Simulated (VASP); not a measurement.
# CsH (Fm-3m) in VASP: vibrations by perturbation theory with PBEsol

Aim: the vibrations by perturbation theory of CsH with PBEsol.

Program: VASP 6.6.1. These are calculated values, not measurements. Logs are shortened: lines on timing, memory, paths and dates and some standing lists are left out, and cuts for length are marked.

## Step 1: The cell of the first run

Symmetry: Fm-3m, No. 225, cubic system. The conventional cell has a = 6.317 Å, b = 6.317 Å, c = 6.317 Å, α = 90.00°, β = 90.00°, γ = 90.00°. Cs (site symmetry m-3m) has 6 H at 3.16 Å within 4.2 Å. Within 4.2 Å of H (site symmetry m-3m) lie 6 Cs at 3.16 Å.

## Step 2: Vibrations by perturbation theory, PBEsol

The input, INCAR:

```
SYSTEM = CsH
  PREC = Accurate
  ENCUT = 500
  EDIFF = 1E-8
  ISMEAR = 0
  SIGMA = 0.01
  LREAL = .False.
  LASPH = .True.
  NELM = 120
  ALGO = Normal
  ISIF = 2
  LWAVE = .False.
  LCHARG = .False.
  GGA = PS
  IBRION = 8
  NSW = 1
  LEPSILON = .True.
  GGA_COMPAT = .False.
```

The input, KPOINTS:

```
regular mesh
0
Gamma
  8 8 8
  0 0 0
```

The input, POSCAR:

```
CsH
1.0
    0.0000000000      3.1587000000      3.1587000000
    3.1587000000      0.0000000000      3.1587000000
    3.1587000000      3.1587000000      0.0000000000
Cs H
1 1
Direct
    0.0000000000      0.0000000000      0.0000000000
    0.5000000000      0.5000000000      0.5000000000
```

Potentials or basis: VASP PAW PBE potentials, release 64 (Cs_sv, H).

Launch:

```bash
cat potpaw_PBE.64/Cs_sv/POTCAR potpaw_PBE.64/H/POTCAR > POTCAR
mpirun -np 1 vasp_std > vasp.out
```

OUTCAR:

```text
SYSTEM = CsH
   PREC = Accurate
   ENCUT = 500
   EDIFF = 1E-8
   ISMEAR = 0
   LREAL = .False.
   LASPH = .True.
   NELM = 120
   ISIF = 2
   GGA = PS
   IBRION = 8
   NSW = 1
   LEPSILON = .True.

 ion  position               nearest neighbor table
   1  0.000  0.000  0.000-
   2  0.500  0.500  0.500-

  LATTYP: Found a face centered cubic cell.
 ALAT       =     6.3174000000

  Lattice vectors:

 A1 = (   0.0000000000,   3.1587000000,   3.1587000000)
 A2 = (   3.1587000000,   0.0000000000,   3.1587000000)
 A3 = (   3.1587000000,   3.1587000000,   0.0000000000)

Analysis of symmetry for initial positions (statically):
=====================================================================
 Subroutine PRICEL returns:
 Original cell was already a primitive cell.

 Routine SETGRP: Setting up the symmetry group for a
 face centered cubic supercell.

 Subroutine GETGRP returns: Found 48 space group operations
 (whereof 48 operations were pure point group operations)
 out of a pool of 48 trial point group operations.

The static configuration has the point symmetry O_h .

Analysis of symmetry for dynamics (positions and initial velocities):
=====================================================================
 Subroutine PRICEL returns:
 Original cell was already a primitive cell.

 Routine SETGRP: Setting up the symmetry group for a
 face centered cubic supercell.

 Subroutine GETGRP returns: Found 48 space group operations
 (whereof 48 operations were pure point group operations)
 out of a pool of 48 trial point group operations.

The dynamic configuration has the point symmetry O_h .

 Subroutine INISYM returns: Found 48 space group operations
 (whereof 48 operations are pure point group operations),
 and found     1 'primitive' translations

----------------------------------------------------------------------------------------

                                     Primitive cell

  volume of cell :      63.0311

  direct lattice vectors                    reciprocal lattice vectors
     0.000000000  3.158700000  3.158700000    -0.158292969  0.158292969  0.158292969
     3.158700000  0.000000000  3.158700000     0.158292969 -0.158292969  0.158292969
     3.158700000  3.158700000  0.000000000     0.158292969  0.158292969 -0.158292969

  length of vectors
     4.467076379  4.467076379  4.467076379     0.274171464  0.274171464  0.274171464

  position of ions in fractional coordinates (direct lattice)
     0.000000000  0.000000000  0.000000000
     0.500000000  0.500000000  0.500000000

  ion indices of the primitive-cell ions
   primitive index   ion index
                 1           1
                 2           2

----------------------------------------------------------------------------------------

 KPOINTS: regular mesh

Automatic generation of k-mesh.
 Grid dimensions read from file:
[... 437 lines left out ...]
           3.451913    -0.000000    -0.000000
           0.000000     3.451913     0.000000
           0.000000    -0.000000     3.451913
 ------------------------------------------------------

 Free energy of the ion-electron system (eV)
  ---------------------------------------------------
  ---------------------------------------------------
  free energy    TOTEN  =        -0.45044496 eV

  energy without entropy =       -0.45044496

------------------------ aborting loop because EDIFF is reached ----------------------------------------

--------------------------------------- Ionic step        2  -------------------------------------------

------------------------ aborting loop because EDIFF is reached ----------------------------------------

--------------------------------------- Ionic step        3  -------------------------------------------

------------------------ aborting loop because EDIFF is reached ----------------------------------------

 PIEZOELECTRIC TENSOR FIELD DIRECTION 3  (e Angst)
 -----------------------------------------------------------------------------
    -0.00034  0.00000  0.00000           (  0.00000  0.00000  0.00000)
     0.00000 -0.00034 -0.00000           (  0.00000  0.00000  0.00000)
    -0.00000 -0.00000 -0.00033           (  0.00000  0.00000  0.00001)

 PIEZOELECTRIC TENSOR FIELD DIRECTION 3  (C/m^2)
 -----------------------------------------------------------------------------
    -0.00009  0.00000  0.00000
     0.00000 -0.00009 -0.00000
    -0.00000 -0.00000 -0.00008

--------------------------------------- Ionic step        4  -------------------------------------------

------------------------ aborting loop because EDIFF is reached ----------------------------------------

[... ionic steps 5 to 6 ...]

--------------------------------------- Ionic step        7  -------------------------------------------

 Free energy of the ion-electron system (eV)
  ---------------------------------------------------
  ---------------------------------------------------
  free energy    TOTEN  =        -0.01638397 eV

  energy without entropy =       -0.01638397

------------------------ aborting loop because EDIFF is reached ----------------------------------------

 INTERNAL STRAIN TENSOR  FOR ION    2  DIRECTION 1   (eV/Angst):
 -----------------------------------------------------------------------------
     0.00643  0.00000 -0.00000
     0.00000  0.00161  0.00000
     0.00000  0.00000  0.00161

 MACROSCOPIC STATIC DIELECTRIC TENSOR (including local field effects in DFT)
 ------------------------------------------------------
           3.240692     0.000000    -0.000000
           0.000000     3.240692     0.000000
           0.000000     0.000000     3.240692
 ------------------------------------------------------

 PIEZOELECTRIC TENSOR (including local field effects)  for field in x, y, z        (e  Angst)
          XX          YY          ZZ          XY          YZ          ZX
  --------------------------------------------------------------------------------
  x     0.00000     0.00000     0.00000     0.00000     0.00000     0.00000
  y     0.00000     0.00000     0.00000     0.00000     0.00000     0.00000
  z     0.00000     0.00000     0.00000     0.00000     0.00000     0.00000

 PIEZOELECTRIC TENSOR (including local field effects)  for field in x, y, z        (C/m^2)
          XX          YY          ZZ          XY          YZ          ZX
  --------------------------------------------------------------------------------
  x     0.00000     0.00000     0.00000     0.00000     0.00000     0.00000
  y     0.00000     0.00000     0.00000     0.00000     0.00000     0.00000
  z     0.00000     0.00000     0.00000     0.00000     0.00000     0.00000

 BORN EFFECTIVE CHARGES (including local field effects) (in |e|, cummulative output)
 ---------------------------------------------------------------------------------
 ion    1
    1     1.13014    -0.00000     0.00000
    2     0.00000     1.13014     0.00000
    3     0.00000     0.00000     1.13014
 ion    2
    1    -1.13014     0.00000     0.00000
    2    -0.00000    -1.13014     0.00000
    3     0.00000     0.00000    -1.13014

 INTERNAL STRAIN TENSOR FOR ION    2 for displacements in x,y,z  (eV/Angst):
          X           Y           Z          XY          YZ          ZX
  --------------------------------------------------------------------------------
  x     0.00000     0.00000     0.00000     0.00000     0.00000     0.00000
  y     0.00000     0.00000     0.00000     0.00000     0.00000     0.00000
  z     0.00000     0.00000     0.00000     0.00000     0.00000     0.00000

 SECOND DERIVATIVES (NOT SYMMETRIZED)
 ------------------------------------
               1X          1Y          1Z          2X          2Y          2Z
  1X    -0.531139    0.000000    0.000000    0.531139    0.000000    0.000000
  1Y     0.000000   -0.531139    0.000000    0.000000    0.531139    0.000000
  1Z     0.000000    0.000000   -0.531139    0.000000    0.000000    0.531139
  2X     0.532927    0.000000    0.000000   -0.532927    0.000000    0.000000
  2Y     0.000000    0.532927    0.000000    0.000000   -0.532927    0.000000
  2Z     0.000000    0.000000    0.532927    0.000000    0.000000   -0.532927

 Eigenvectors and eigenvalues of the dynamical matrix
 ----------------------------------------------------

   1 f  =   11.455311 THz    71.975843 2PiTHz  382.108052 cm-1    47.375339 meV
             X         Y         Z           dx          dy          dz
      0.000000  0.000000  0.000000    -0.086275    0.000000    0.000000
      3.158700  3.158700  3.158700     0.996271    0.000000    0.000000
[... 21 lines left out ...]
   6 f/i=    0.001655 THz     0.010397 2PiTHz    0.055198 cm-1     0.006844 meV
             X         Y         Z           dx          dy          dz
      0.000000  0.000000  0.000000     0.000000    0.000000    0.996271
      3.158700  3.158700  3.158700     0.000000    0.000000    0.086275

--------------------------------------------------------------------------------------------------------

 MACROSCOPIC STATIC DIELECTRIC TENSOR IONIC CONTRIBUTION
 ------------------------------------------------------
           6.891893     0.000000     0.000000
           0.000000     6.891893     0.000000
           0.000000     0.000000     6.891893
 ------------------------------------------------------

 ELASTIC MODULI CONTR FROM IONIC RELAXATION (kBar)
 Direction    XX          YY          ZZ          XY          YZ          ZX
 --------------------------------------------------------------------------------
 XX           0.0000      0.0000      0.0000      0.0000      0.0000      0.0000
 YY           0.0000      0.0000      0.0000      0.0000      0.0000      0.0000
 ZZ           0.0000      0.0000      0.0000      0.0000      0.0000      0.0000
 XY           0.0000      0.0000      0.0000      0.0000      0.0000      0.0000
 YZ           0.0000      0.0000      0.0000      0.0000      0.0000      0.0000
 ZX           0.0000      0.0000      0.0000      0.0000      0.0000      0.0000
 --------------------------------------------------------------------------------

 PIEZOELECTRIC TENSOR IONIC CONTR  for field in x, y, z        (C/m^2)
          XX          YY          ZZ          XY          YZ          ZX
  --------------------------------------------------------------------------------
  x     0.00000     0.00000     0.00000     0.00000     0.00000     0.00000
  y     0.00000     0.00000     0.00000     0.00000     0.00000     0.00000
  z     0.00000     0.00000     0.00000     0.00000     0.00000     0.00000
```

Wall time 4.9 min (1 thread of Intel Xeon (Emerald Rapids), shared host); peak memory 0.3 GiB.

What came out:

```yaml
Electronic_dielectric_tensor_diagonal: 3.24
Born_charges_mean_of_the_diagonal: Cs +1.13; H -1.13 e
Highest_phonon_frequency_at_Γ: 382 cm⁻¹
```

Phonon frequencies in cm⁻¹ (negative: imaginary):
```tsv
q point	frequencies
(0.000, 0.000, 0.000)	0 0 0 382 382 382
```

Electronic dielectric tensor:
```
3.24 0.00 0.00
0.00 3.24 0.00
0.00 0.00 3.24
```

Born effective charge tensors (e):
atom 1, Cs
```
1.13 0.00 0.00
0.00 1.13 0.00
0.00 0.00 1.13
```
atom 2, H
```
-1.13  0.00  0.00
 0.00 -1.13  0.00
 0.00  0.00 -1.13
```

Caveat: spin-orbit coupling is left out, which moves the levels of the heavy elements.
